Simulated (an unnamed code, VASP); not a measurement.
## One calculation of Ir, two programs

```
Ir
1.0
     0.00000    1.91560    1.91560
     1.91560    0.00000    1.91560
     1.91560    1.91560    0.00000
Ir
1
Direct
  0.00000 0.00000 0.00000
```

Alike in both runs: task relaxation of cell and atoms; functional PBE; k mesh 15 × 15 × 15; no spin polarisation.

```csv
,VASP,unnamed code
version,VASP 6.6.1,unnamed code
potentials or method,"VASP PAW PBE potentials, release 64 (Ir), cutoff 500 eV","plane waves, PAW"
occupations,"methfessel-paxton of order 1, width 0.15 eV","cold, width 0.15 eV"
valence electrons in the cell,9,17
```

VASP gave:

| Quantity | Value |
| --- | --- |
| relaxed volume (Å³/atom) | 14.51 |
| relaxed length of the cell vector where the two differ most in proportion (Å) | 2.738 |

Question: What did the unnamed code give for the same quantities?

Answer: Relaxed volume (Å³/atom): 14.49; relaxed length of the cell vector where the two differ most in proportion (Å): 2.737.

VASP's potentials hold 9 valence electrons a cell and the unnamed code's 17, so a difference there can come from the potentials and not from the codes.

Neither program's run includes spin-orbit coupling.
